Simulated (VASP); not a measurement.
Crystal: TiTe.

```
CELL_PARAMETERS angstrom
0.00000 3.05007 3.05007
3.05007 0.00000 3.05007
3.05007 3.05007 0.00000
ATOMIC_POSITIONS crystal
Ti 0.50000 0.50000 0.50000
Te 0.00000 0.00000 0.00000
```

Base run:

| Quantity | Value |
| --- | --- |
| Program | VASP 6.6.1 |
| Functional | LDA |
| Potentials or basis | VASP PAW LDA potentials, release 64 (Ti_sv, Te) |
| Cutoff | 500 eV |
| k mesh | 5 × 5 × 5 |
| Occupations | gaussian, width 0.05 eV |
| Spin | no spin polarisation |
| Hubbard terms | Ti d U = 1.0 eV |

Its results: band gap on the k mesh zero (bands 9 and 10 overlap by 0.65 eV).

The run is repeated on the same cell with these changes: spin from no spin polarisation to non-collinear spin, twin_end start, moments held on the sites; further incar settings from ALGO = Normal; EDIFF = 1e-06; NBANDS = 16 to ALGO = Normal; EDIFF = 1e-06; NBANDS = 30; ISYM = -1; AMIX = 0.2; BMIX = 0.0001. What comes out?

Band gap on the k mesh zero (bands 18 and 19 overlap by 0.82 eV); net moment 1.88 μB per cell.

Caveats: spin-orbit coupling is left out, which moves the levels of the heavy elements; the U is typed as a test and isn't derived for this compound; the cell stands under tension (at least some runs); U without spin polarisation on a metal has little footing (at least some runs); moments held by a penalty (at least some runs).

Run times: of two timed runs behind this (LDA+U single point; inputs of 2 atoms), the shorter took 6.6 s of wall time and the longer 19 min, on one MPI rank of Intel Xeon 8481C or Intel Xeon Platinum 8488C (Sapphire Rapids). Launch command of the longer: `mpirun -np 1 vasp_ncl > vasp.out`. The hosts were shared, so the times are rough.
